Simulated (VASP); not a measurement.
A run of VASP 6.6.1 is set up as follows.

INCAR

```
  PREC = Accurate
  ENCUT = 520
  EDIFF = 1E-6
  ISMEAR = -1
  SIGMA = 0.02
  LREAL = F
  LASPH = T
  NELM = 60
  ALGO = Normal
  ISIF = 2
  LWAVE = F
  LCHARG = T
  LDIPOL = T
  IDIPOL = 3
  DIPOL = 0.5 0.5 0.304
  GGA = PE
  LELF = T
  LVHAR = T
  LVACPOTAV = T
  NBANDS = 21
```

The input KPOINTS:

```
regular mesh
0
Gamma
  12 12 1
```

File POSCAR:

```
RuIF
1.0
    3.7515960603      0.0000000000      0.0000000000
   -1.8757980302      3.2489774930      0.0000000000
    0.0000000000      0.0000000000     29.5767947488
Ru F I
1 1 1
Direct
    0.0000000000      0.0000000000      0.3078519505
    0.3333333333      0.6666666667      0.3412494763
    0.6666666667      0.3333333333      0.2637763961
```

Potentials or basis: VASP PAW PBE potentials, release 64 (Ru_pv, F, I).

Command:

```console
$ cat potpaw_PBE.64/Ru_pv/POTCAR potpaw_PBE.64/F/POTCAR potpaw_PBE.64/I/POTCAR > POTCAR
$ mpirun -np 1 vasp_std > vasp.out
```

What does it give for the largest force?

0.021 eV/Å.

Estimate the band gap on the k mesh.

1.01 eV (least direct gap 1.28 eV).

Forces in eV/Å, atoms in the order of the input:
```
Ru   0.000  0.000 -0.018
F    0.000  0.000 -0.002
I    0.000  0.000  0.021
```

Caveat: spin-orbit coupling is left out, which moves the levels of the heavy elements.

Timing: the PBE single point behind this (3 atoms in its input) took 2.1 min (wall time) on one MPI rank of Intel Xeon 6975P-C (Granite Rapids). The host was shared with other jobs, which can slow a run.
